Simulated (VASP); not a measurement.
Crystal: ScAl3.

```
Sc Al
1.0
     4.08781    0.00000    0.00000
     0.00000    4.08781    0.00000
     0.00000    0.00000    4.08781
Sc Al
1 3
Direct
  0.00000 0.00000 0.00000
  0.50000 0.00000 0.50000
  0.00000 0.50000 0.50000
  0.50000 0.50000 0.00000
```

| Quantity | Value |
| --- | --- |
| Program | VASP 6.6.1 |
| Task | relaxation of volume and atoms at fixed shape |
| Functional | LDA |
| Potentials or basis | VASP PAW LDA potentials, release 64 (Sc_sv, Al) |
| Cutoff | 500 eV |
| k mesh | 6 × 6 × 6 |
| Occupations | gaussian, width 0.05 eV |
| Spin | no spin polarisation |

At the start: pressure -3.7 GPa; volume 17.08 Å³/atom.

Question: Where does the relaxation end?

Answer: Over 3 steps the energy falls by 8.1 meV/atom and the volume is 16.39 Å³/atom (-4.0 %); space group Pm-3m (No. 221, to 0.1 Å) before and after.

The path:
```
step  energy change (eV)  largest force (eV/Å)  pressure (GPa)  volume (Å³)
   1              0.0000                0.0000           -3.67        68.31
   2             -0.0269                0.0000            1.65        64.52
   3             -0.0323                0.0000            0.00        65.58
```

Final structure:
```cif
data_structure
_symmetry_space_group_name_H-M 'P 1'
_symmetry_Int_Tables_number 1
_cell_length_a 4.0326
_cell_length_b 4.0326
_cell_length_c 4.0326
_cell_angle_alpha 90.000
_cell_angle_beta 90.000
_cell_angle_gamma 90.000
_cell_volume 65.58
loop_
_atom_site_label
_atom_site_type_symbol
_atom_site_fract_x
_atom_site_fract_y
_atom_site_fract_z
_atom_site_occupancy
Sc1 Sc 0.00000 0.00000 0.00000 1
Al1 Al 0.50000 0.00000 0.50000 1
Al2 Al 0.00000 0.50000 0.50000 1
Al3 Al 0.50000 0.50000 0.00000 1
```

Run time: the LDA cell relaxation behind this (4 atoms in its input) needed 28 s of wall time on one MPI rank of Intel Xeon 8481C. Command: `mpirun -np 1 vasp_std > vasp.out`. The host was shared, so the time is rough.
